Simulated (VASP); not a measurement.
# CeO2 (Fm-3m) in VASP: notebook

Runs on CeO2. Level: PBE. Tasks: single point.

All numbers are computed with VASP 6.6.1; they aren't measurements. Logs are shortened: lines on timing, memory, paths and dates and some standing lists are left out, and cuts for length are marked.

### Step 1. The cell of the first run

The structure is cubic, space group Fm-3m (No. 225). The conventional cell has a = 5.513 Å, b = 5.513 Å, c = 5.513 Å, α = 90.00°, β = 90.00°, γ = 90.00°. Ce (site symmetry m-3m) has 8 O at 2.39 Å within 3.2 Å. Within 3.2 Å of O (site symmetry -43m) lie 4 Ce at 2.39 Å and 6 O at 2.76 Å.

### Step 2. Single point, PBE, collinear spin, ferromagnetic start

INCAR

```
SYSTEM = CeO2
PREC = Accurate ; ENCUT = 600
EDIFF = 1E-6 ; ISMEAR = 0
SIGMA = 0.05 ; LREAL = .FALSE.
LASPH = .TRUE. ; NELM = 200
ALGO = Normal ; ISIF = 2
LWAVE = .FALSE. ; LCHARG = .FALSE.
ISPIN = 2 ; MAGMOM = 1.3 0 0
LORBIT = 11 ; LMAXMIX = 6
GGA = PE ; NBANDS = 23
GGA_COMPAT = .FALSE.
```

KPOINTS

```
regular mesh
0
G
  6 6 6
  0 0 0
```

POSCAR

```
CeO2
1.0
    0.0000000000      2.7566762073      2.7566762073
    2.7566762073      0.0000000000      2.7566762073
    2.7566762073      2.7566762073      0.0000000000
Ce O
1 2
Direct
    0.0000000000      0.0000000000      0.0000000000
    0.2500000000      0.2500000000      0.2500000000
    0.7500000000      0.7500000000      0.7500000000
```

Potentials or basis: VASP PAW PBE potentials, release 64 (Ce, O).

The run is started by

```bash
cat potpaw_PBE.64/Ce/POTCAR potpaw_PBE.64/O/POTCAR > POTCAR
mpirun -np 1 vasp_std > vasp.out
```

OUTCAR:

```text
SYSTEM = CeO2
   PREC = Accurate
   ENCUT = 600
   EDIFF = 1E-6
   ISMEAR = 0
   LREAL = .FALSE.
   LASPH = .TRUE.
   NELM = 200
   ISIF = 2
   ISPIN = 2
   LORBIT = 11
   GGA = PE

 ion  position               nearest neighbor table
   1  0.000  0.000  0.000-   3 2.39   3 2.39   3 2.39   2 2.39   3 2.39   2 2.39   2 2.39   2 2.39

   2  0.250  0.250  0.250-   1 2.39   1 2.39   1 2.39   1 2.39
   3  0.750  0.750  0.750-   1 2.39   1 2.39   1 2.39   1 2.39

  LATTYP: Found a face centered cubic cell.
 ALAT       =     5.5133524146

  Lattice vectors:

 A1 = (   0.0000000000,   2.7566762073,   2.7566762073)
 A2 = (   2.7566762073,   0.0000000000,   2.7566762073)
 A3 = (   2.7566762073,   2.7566762073,   0.0000000000)

Analysis of symmetry for initial positions (statically):
=====================================================================
 Subroutine PRICEL returns:
 Original cell was already a primitive cell.

 Routine SETGRP: Setting up the symmetry group for a
 face centered cubic supercell.

 Subroutine GETGRP returns: Found 48 space group operations
 (whereof 48 operations were pure point group operations)
 out of a pool of 48 trial point group operations.

The static configuration has the point symmetry O_h .

Analysis of symmetry for dynamics (positions and initial velocities):
=====================================================================
 Subroutine PRICEL returns:
 Original cell was already a primitive cell.

 Routine SETGRP: Setting up the symmetry group for a
 face centered cubic supercell.

 Subroutine GETGRP returns: Found 48 space group operations
 (whereof 48 operations were pure point group operations)
 out of a pool of 48 trial point group operations.

The dynamic configuration has the point symmetry O_h .

Analysis of structural, dynamic, and magnetic symmetry:
=====================================================================
 Subroutine PRICEL returns:
 Original cell was already a primitive cell.

 Routine SETGRP: Setting up the symmetry group for a
 face centered cubic supercell.

 Subroutine GETGRP returns: Found 48 space group operations
 (whereof 48 operations were pure point group operations)
 out of a pool of 48 trial point group operations.

The overall configuration has the point symmetry O_h .

 Subroutine INISYM returns: Found 48 space group operations
 (whereof 48 operations are pure point group operations),
 and found     1 'primitive' translations

----------------------------------------------------------------------------------------

                                     Primitive cell

  volume of cell :      41.8974

  direct lattice vectors                    reciprocal lattice vectors
     0.000000000  2.756676207  2.756676207    -0.181377849  0.181377849  0.181377849
     2.756676207  0.000000000  2.756676207     0.181377849 -0.181377849  0.181377849
     2.756676207  2.756676207  0.000000000     0.181377849  0.181377849 -0.181377849

  length of vectors
     3.898528879  3.898528879  3.898528879     0.314155649  0.314155649  0.314155649

  position of ions in fractional coordinates (direct lattice)
     0.000000000  0.000000000  0.000000000
     0.250000000  0.250000000  0.250000000
     0.750000000  0.750000000  0.750000000

  ion indices of the primitive-cell ions
   primitive index   ion index
                 1           1
                 2           2
                 3           3

----------------------------------------------------------------------------------------

 KPOINTS: regular mesh

Automatic generation of k-mesh.
 Grid dimensions read from file:
 generate k-points for:    6    6    6

 Generating k-lattice:

  Cartesian coordinates                     Fractional coordinates (reciprocal lattice)
    -0.030229641  0.030229641  0.030229641     0.166666667  0.000000000  0.000000000
     0.030229641 -0.030229641  0.030229641     0.000000000  0.166666667  0.000000000
     0.030229641  0.030229641 -0.030229641     0.000000000  0.000000000  0.166666667

  Length of vectors
     0.052359275  0.052359275  0.052359275

  Shift w.r.t. Gamma in fractional coordinates (k-lattice)
     0.000000000  0.000000000  0.000000000

 Subroutine IBZKPT returns following result:
 ===========================================

 Found     16 irreducible k-points:

 Following reciprocal coordinates:
            Coordinates               Weight
  0.000000  0.000000  0.000000      1.000000
  0.166667  0.000000  0.000000      8.000000
  0.333333  0.000000  0.000000      8.000000
  0.500000  0.000000  0.000000      4.000000
  0.166667  0.166667  0.000000      6.000000
  0.333333  0.166667  0.000000     24.000000
[... 8 lines left out ...]
 -0.333333  0.333333  0.166667     24.000000
 -0.333333  0.500000  0.166667     12.000000
   k-points           NKPTS =     16   k-points in BZ     NKDIM =     16   number of bands    NBANDS=     23
   number of dos      NEDOS =    301   number of ions     NIONS =      3
   total plane-waves  NPLWV =  32768
   dimension x,y,z NGX =    32 NGY =   32 NGZ =   32
   dimension x,y,z NGXF=    64 NGYF=   64 NGZF=   64
   ions per type =               1   2
   NGX,Y,Z   is equivalent  to a cutoff of  13.65, 13.65, 13.65 a.u.
   NGXF,Y,Z  is equivalent  to a cutoff of  27.29, 27.29, 27.29 a.u.
 SYSTEM =  CeO2
   PREC   = accura    normal or accurate (medium, high low for compatibility)
   ISTART =      0    job   : 0-new  1-cont  2-samecut
   ICHARG =      2    charge: 1-file 2-atom 10-const
   ISPIN  =      2    spin polarized calculation?
   LNONCOLLINEAR =      F non collinear calculations
   LSORBIT =      F    spin-orbit coupling
   LASPH  =      T    aspherical Exc in radial PAW
   ENCUT  =  600.0 eV  44.10 Ry    6.64 a.u.   7.79  7.79  7.79*2*pi/ulx,y,z
   NELM   =    200;   NELMIN=  2; NELMDL= -5     # of ELM steps
   EDIFF  = 0.1E-05   stopping-criterion for ELM
   LREAL  =      F    real-space projection
[... 7 lines left out ...]
   TEBEG  =    0.0;   TEEND  =   0.0 temperature during run
   PSTRESS=    0.0 pullay stress
   NELECT =      24.0000    total number of electrons
   NUPDOWN=      -1.0000    fix difference up-down
   EMIN   =  10.00;   EMAX   =-10.00  energy-range for DOS
   EFERMI =   0.00;   METHOD = LEGACY
   ISMEAR =     0;   SIGMA  =   0.05  broadening in eV -4-tet -1-fermi 0-gaus
   EFERMI_NEDOS =   21; number of points for ismear=-14 and -15
   IALGO  =     38    algorithm
   IMIX   =      4    mixing-type and parameters
     AMIX     =   0.40;   BMIX     =  1.00
     AMIX_MAG =   1.60;   BMIX_MAG =  1.00
  volume/ion in A,a.u.               =      13.97        94.25
  Fermi-wavevector in a.u.,A,eV,Ry     =   1.359616  2.569301 25.151114  1.848555
  Thomas-Fermi vector in A             =   2.486348
   LORBIT       =     11    0 simple, 1 ext, 2 COOP (PROOUT), +10 PAW based schemes
   GGA     = PE    functional components
   LHFCALC =     F    Hartree Fock is set to
   AEXX    =    0.0000 exact exchange contribution
   IVDW    =     0    specifies the selected vdW correction
   LEPSILON=     F    determine dielectric tensor
   LRPA    =     F    only Hartree local field effects (RPA)
 spin polarized calculation
 Gauss-broadening in eV      SIGMA  =   0.05
  energy-cutoff  :      600.00
  volume of cell :       41.90
 maximum number of plane-waves:      1420
   NGX = 15   NGY = 15   NGZ = 15

 number of electron      23.9999996 magnetization      -0.0000871

 number of electron      23.9999996 magnetization       0.0000366

 Free energy of the ion-electron system (eV)
  ---------------------------------------------------
  ext. energy  EPLUGINS =         0.00000000
  ---------------------------------------------------
  free energy    TOTEN  =       -26.22100540 eV

  energy without entropy =      -26.22100540  energy(sigma->0) =      -26.22100540

 E-fermi :   4.9256     XC(G=0): -11.0234

 val. band max:        4.6634939080   @ k =   0.5000   0.3333   0.1667
 cond. band min:       6.5555302662   @ k =   0.5000   0.0000   0.0000
 fundamental gap:      1.8920363582
 Fermi energy:         4.9255586892

 spin component 1

 k-point     1 :       0.0000    0.0000    0.0000
  band No.  band energies     occupation
      1     -27.7588      1.00000
      2     -11.4322      1.00000
      3     -10.4890      1.00000
      4      -9.9612      1.00000
      5      -9.9612      1.00000
      6      -9.9612      1.00000
[... 15 lines left out ...]
     22      11.5087      0.00000
     23      16.4814      0.00000
[... 366 lines left out ...]
  band No.  band energies     occupation
      1     -27.5438      1.00000
      2     -13.3265      1.00000
      3     -12.3475      1.00000
      4     -10.4682      1.00000
      5      -9.0560      1.00000
      6      -7.6435      1.00000
[... 15 lines left out ...]
     22      13.0022      0.00000
     23      14.0002      0.00000
 Fermi energy:         4.9255586892

 spin component 2

 k-point     1 :       0.0000    0.0000    0.0000
  band No.  band energies     occupation
      1     -27.7587      1.00000
      2     -11.4321      1.00000
      3     -10.4890      1.00000
      4      -9.9611      1.00000
      5      -9.9611      1.00000
      6      -9.9611      1.00000
[... 15 lines left out ...]
     22      11.5087      0.00000
     23      16.4815      0.00000
[... 367 lines left out ...]
      1     -27.5438      1.00000
      2     -13.3265      1.00000
      3     -12.3475      1.00000
      4     -10.4681      1.00000
      5      -9.0560      1.00000
      6      -7.6434      1.00000
[... 15 lines left out ...]
     22      13.0022      0.00000
     23      14.0002      0.00000

------------------------ aborting loop because EDIFF is reached ----------------------------------------

  FORCE on cell =-STRESS in cart. coord.  units (eV):
  Direction    XX          YY          ZZ          XY          YZ          ZX
  --------------------------------------------------------------------------------------
  -------------------------------------------------------------------------------------
  Total       -1.1666206     -1.1666206     -1.1666206      0.0000000      0.0000000      0.0000000
  in kB      -44.6121285    -44.6121285    -44.6121285      0.0000000      0.0000000      0.0000000
  external PRESSURE =     -44.6121285 kB  Pullay stress =       0.0000000 kB

 VOLUME and BASIS-vectors are now :
 -----------------------------------------------------------------------------
  energy-cutoff  :      600.00
  volume of cell :       41.90
      direct lattice vectors                 reciprocal lattice vectors
     0.000000000  2.756676207  2.756676207    -0.181377849  0.181377849  0.181377849
     2.756676207  0.000000000  2.756676207     0.181377849 -0.181377849  0.181377849
     2.756676207  2.756676207  0.000000000     0.181377849  0.181377849 -0.181377849

 POSITION                                       TOTAL-FORCE (eV/Angst)
 -----------------------------------------------------------------------------------
      0.00000      0.00000      0.00000         0.000000      0.000000      0.000000
      1.37834      1.37834      1.37834         0.000000      0.000000     -0.000000
      4.13501      4.13501      4.13501        -0.000000     -0.000000      0.000000
 -----------------------------------------------------------------------------------
    total drift:                                0.000000     -0.000000      0.000000

  FREE ENERGIE OF THE ION-ELECTRON SYSTEM (eV)
  ---------------------------------------------------
  free  energy   TOTEN  =       -26.2210054000 eV

  energy  without entropy=      -26.2210054000  energy(sigma->0) =      -26.22100540

 total charge

# of ion       s       p       d       f       tot
--------------------------------------------------
    1        2.017   5.799   0.822   0.939   9.577
    2        1.571   3.419   0.000   0.000   4.990
    3        1.571   3.419   0.000   0.000   4.990
--------------------------------------------------
tot          5.159  12.638   0.822   0.939  19.557

 magnetization (x)

# of ion       s       p       d       f       tot
--------------------------------------------------
    1       -0.000   0.000  -0.000  -0.000  -0.000
    2        0.000   0.000   0.000   0.000   0.000
    3        0.000   0.000   0.000   0.000   0.000
--------------------------------------------------
tot         -0.000   0.000  -0.000  -0.000   0.000
```

Run time: 1.7 min. Hardware: 1 thread of Intel Xeon 8481C, shared host; peak memory 0.22 GiB.

Results:

- Free energy: -26.2210 eV
- Pressure: -4.5 GPa
- Band gap on the k mesh: 1.89 eV (least direct gap 1.95 eV)
- Net moment: 0.00 μB per cell
- Valence electrons inside the program's atomic spheres: Ce 9.58; O 4.99

Caveat: the magnetic or orbital state may not be the lowest; the cell stands under tension; the moments typed at the start vanished in this run; spin-orbit coupling is left out, which moves the levels of the heavy elements.

### Step 3. Single point, PBE, collinear spin, ferromagnetic start

This run uses another cell than the first one, of 13.18 Å³/atom.

INCAR

```
SYSTEM = CeO2
ALGO = Normal
EDIFF = 1E-6
ENCUT = 600
GGA = PE
GGA_COMPAT = .False.
ISIF = 2
ISMEAR = 0
ISPIN = 2
LASPH = .True.
LCHARG = .False.
LMAXMIX = 6
LORBIT = 11
LREAL = .False.
LWAVE = .False.
MAGMOM = 1.3 0 0
NBANDS = 23
NELM = 200
PREC = Accurate
SIGMA = 0.05
```

KPOINTS

```
k-points
0
Gamma
  6 6 6
  0 0 0
```

POSCAR

```
CeO2
1.0
    0.0000000000      2.7036500000      2.7036500000
    2.7036500000      0.0000000000      2.7036500000
    2.7036500000      2.7036500000      0.0000000000
Ce O
1 2
Direct
    0.0000000000      0.0000000000      0.0000000000
    0.2500000000      0.2500000000      0.2500000000
    0.7500000000      0.7500000000      0.7500000000
```

Potentials or basis: VASP PAW PBE potentials, release 64 (Ce, O).

The run is started by

```bash
cat potpaw_PBE.64/Ce/POTCAR potpaw_PBE.64/O/POTCAR > POTCAR
mpirun -np 1 vasp_std > vasp.out
```

Run time: 50 s. Hardware: 1 thread of Intel Xeon 8481C, shared host; peak memory 0.23 GiB.

It converged, with:

| Property | Result |
| --- | --- |
| Free energy | -26.2108 eV |
| Pressure | 5.7 GPa |
| Band gap on the k mesh | 2.07 eV (least direct gap 2.15 eV) |
| Net moment | 0.00 μB per cell |
| Valence electrons inside the program's atomic spheres | Ce 9.70; O 5.02 |

Levels at points of the mesh, in eV from the valence-band top:
Spin up:
| k point | band 9 | band 10 | band 11 | band 12 | band 13 | band 14 | band 15 | band 16 |
| --- | --- | --- | --- | --- | --- | --- | --- | --- |
| (0.00, 0.00, 0.00) | -3.78 | -0.51 | -0.51 | -0.51 | 2.40 | 2.40 | 2.40 | 2.65 |
| (0.50, 0.00, 0.00) | -1.16 | -1.10 | -0.69 | -0.69 | 2.07 | 2.26 | 2.26 | 2.41 |
| (0.50, 0.50, 0.00) | -1.08 | -0.69 | -0.69 | -0.52 | 2.11 | 2.21 | 2.21 | 2.38 |
Spin down:
| k point | band 8 | band 9 | band 10 | band 11 | band 12 | band 13 | band 14 | band 15 | band 16 | band 17 |
| --- | --- | --- | --- | --- | --- | --- | --- | --- | --- | --- |
| (0.00, 0.00, 0.00) | -3.78 | -3.78 | -0.51 | -0.51 | -0.51 | 2.40 | 2.40 | 2.40 | 2.65 | 3.06 |
| (0.50, 0.00, 0.00) | -2.89 | -1.16 | -1.10 | -0.69 | -0.69 | 2.07 | 2.26 | 2.26 | 2.41 | 2.91 |
| (0.50, 0.50, 0.00) | -1.08 | -1.08 | -0.69 | -0.69 | -0.52 | 2.11 | 2.21 | 2.21 | 2.38 | 2.72 |

Caveat: the magnetic or orbital state may not be the lowest; the cell stands under pressure; the moments typed at the start vanished in this run; spin-orbit coupling is left out, which moves the levels of the heavy elements. A k mesh can miss the band edges.

### Step 4. Single point, PBE, collinear spin, ferromagnetic start

This run uses another cell than the first one, of 13.57 Å³/atom.

INCAR

```
ALGO = Normal
EDIFF = 1E-6
ENCUT = 600
GGA = PE
GGA_COMPAT = F
ISIF = 2
ISMEAR = 0
ISPIN = 2
LASPH = T
LCHARG = T
LELF = T
LMAXMIX = 6
LORBIT = 11
LREAL = F
LVHAR = T
LWAVE = F
MAGMOM = 1.3 0 0
NBANDS = 23
NELM = 200
PREC = Accurate
SIGMA = 0.05
```

KPOINTS

```
k-points
0
Gamma
  6 6 6
```

POSCAR

```
CeO2
1.0
    0.0000000000      2.7304205529      2.7304205529
    2.7304205529      0.0000000000      2.7304205529
    2.7304205529      2.7304205529      0.0000000000
Ce O
1 2
Direct
    0.0000000000      0.0000000000      0.0000000000
    0.2500000000      0.2500000000      0.2500000000
    0.7500000000      0.7500000000      0.7500000000
```

The run is started by

```bash
cat potpaw_PBE.64/Ce/POTCAR potpaw_PBE.64/O/POTCAR > POTCAR
mpirun -np 1 vasp_std > vasp.out
```

Wall time 55 s (1 thread of Intel Xeon 8481C, shared host); peak memory 0.23 GiB.

Results (log left out):

```yaml
Free_energy: -26.2349 eV
Pressure: 0.3 GPa
Band_gap_on_the_k_mesh: 1.98 eV (least direct gap 2.05 eV)
Net_moment: 0.00 μB per cell
Valence_electrons_inside_the_program's_atomic_spheres: Ce 9.63; O 5.00
```

Levels at points of the mesh, in eV from the valence-band top:
Spin up:
```tsv
k point	band 10	band 11	band 12	band 13	band 14	band 15
(0.00, 0.00, 0.00)	-0.47	-0.47	-0.47	2.28	2.28	2.28
(0.50, 0.00, 0.00)	-1.07	-0.67	-0.67	1.98	2.15	2.15
(0.50, 0.50, 0.00)	-0.63	-0.63	-0.47	2.02	2.11	2.11
```
Spin down:
```
           k point  band 8  band 9  band 10  band 11  band 12  band 13  band 14  band 15  band 16  band 17
(0.00, 0.00, 0.00)   -3.61   -3.61    -0.47    -0.47    -0.47     2.28     2.28     2.28     2.51     2.92
(0.50, 0.00, 0.00)   -2.75   -1.14    -1.07    -0.67    -0.67     1.98     2.15     2.15     2.29     2.77
(0.50, 0.50, 0.00)   -1.09   -1.09    -0.63    -0.63    -0.47     2.02     2.11     2.11     2.26     2.59
```

Caveat: the magnetic or orbital state may not be the lowest; the moments typed at the start vanished in this run; spin-orbit coupling is left out, which moves the levels of the heavy elements. A k mesh can miss the band edges.

### Step 5. The runs side by side

| cell | gap on the mesh (eV) | pressure (GPa) | moment (μB) |
| --- | --- | --- | --- |
| a = 3.899 Å, angles 60.0°, 3 atoms | 1.89 | -4.5 | 0.00 |
| a = 3.824 Å, angles 60.0°, 3 atoms | 2.07 | 5.7 | 0.00 |
| a = 3.861 Å, angles 60.0°, 3 atoms | 1.98 | 0.3 | 0.00 |

Alike in all rows: task single point; level PBE; potentials or basis VASP PAW PBE potentials, release 64 (Ce, O); spin collinear, ferromagnetic start; k mesh 6 × 6 × 6; cutoff (eV) 600; smearing gaussian 0.05 eV.

Caveats: the magnetic or orbital state may not be the lowest; the moments typed at the start vanished in this run; spin-orbit coupling is left out, which moves the levels of the heavy elements; the cell stands under tension (at least some runs); the cell stands under pressure (at least some runs).

Total energies depend on the potentials used, so only differences within one code and one set of settings carry meaning.
